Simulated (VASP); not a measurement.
Here is a VASP 6.6.1 calculation.

File INCAR:

```
SYSTEM = MoSeS
PREC = Accurate ; ENCUT = 400
EDIFF = 1E-6 ; ISMEAR = 0
SIGMA = 0.04 ; LREAL = .FALSE.
LASPH = .TRUE. ; NELM = 120
ALGO = Normal ; ISIF = 2
LWAVE = .FALSE. ; LCHARG = .FALSE.
LDIPOL = .TRUE. ; IDIPOL = 3
DIPOL = 0.5 0.5 0.720 ; GGA = PS
IVDW = 12 ; NBANDS = 20
GGA_COMPAT = .FALSE. ; NELMDL = -8
```

Contents of KPOINTS:

```
Automatic mesh
0
G
  12 12 1
  0 0 0
```

File POSCAR:

```
MoSeS
1.0
    3.1756146143      0.0000000000      0.0000000000
   -1.5878073072      2.7501629286      0.0000000000
    0.0000000000      0.0000000000     32.4256412164
S Mo Se
1 1 1
Direct
    0.6666666667      0.3333333333      0.6697741574
    0.0000000000      1.0000000000      0.7181550994
    0.6666666667      0.3333333333      0.7707305640
```

Potentials or basis: VASP PAW PBE potentials, release 64 (S, Mo_sv, Se).

The run is started by

```console
$ cat potpaw_PBE.64/S/POTCAR potpaw_PBE.64/Mo_sv/POTCAR potpaw_PBE.64/Se/POTCAR > POTCAR
$ mpirun -np 1 vasp_std > vasp.out
```

Q: Estimate the dispersion energy per atom.

A: -0.270 eV.

Q: Estimate the largest force.

A: 0.618 eV/Å.

Q: Estimate the band gap on the k mesh.

A: 1.66 eV (least direct gap 1.83 eV).

Forces in eV/Å, atoms in the order of the input:
```
S    0.000  0.000  0.618
Mo   0.000  0.000 -0.597
Se   0.000  0.000 -0.020
```

Caveat: the PAW data sets were made with another functional, which shifts forces and pressure a little.

Timing: the PBEsol+D3(BJ) single point behind this (3 atoms in its input) took 2.4 min (wall time) on one MPI rank of Intel Xeon 8481C. The host was shared with other jobs.
